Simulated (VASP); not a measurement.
Input of a VASP 6.6.1 run:

File INCAR:

```
ALGO = Normal
EDIFF = 1E-6
ENCUT = 500
GGA = PE
GGA_COMPAT = False
ISIF = 2
ISMEAR = 0
LASPH = True
LCHARG = False
LREAL = False
LWAVE = False
NBANDS = 16
NELM = 120
PREC = Accurate
SIGMA = 0.05
```

The input KPOINTS:

```
k-points
0
Gamma
  12 12 12
```

POSCAR

```
CdSe
1.0
    0.0000000000      2.6629311263      2.6629311263
    2.6629311263      0.0000000000      2.6629311263
    2.6629311263      2.6629311263      0.0000000000
Cd Se
1 1
Direct
    0.0000000000      0.0000000000      0.0000000000
    0.5000000000      0.5000000000      0.5000000000
```

Potentials or basis: VASP PAW PBE potentials, release 64 (Cd, Se).

The run is started by

```console
$ cat potpaw_PBE.64/Cd/POTCAR potpaw_PBE.64/Se/POTCAR > POTCAR
$ mpirun -np 1 vasp_std > vasp.out
```

Task: Estimate the band gap on the k mesh.

Result: Zero (bands 9 and 10 overlap by 0.55 eV).

Task: Estimate the pressure.

Result: 23.9 GPa.

Caveat: the cell stands under pressure; semilocal functionals underestimate gaps, and a narrow one can read as zero.

Time and hardware: the PBE single point behind this (2 atoms in its input) took 21 s (wall time) on one MPI rank of Intel Xeon Platinum 8488C (Sapphire Rapids). The host was shared with other jobs.
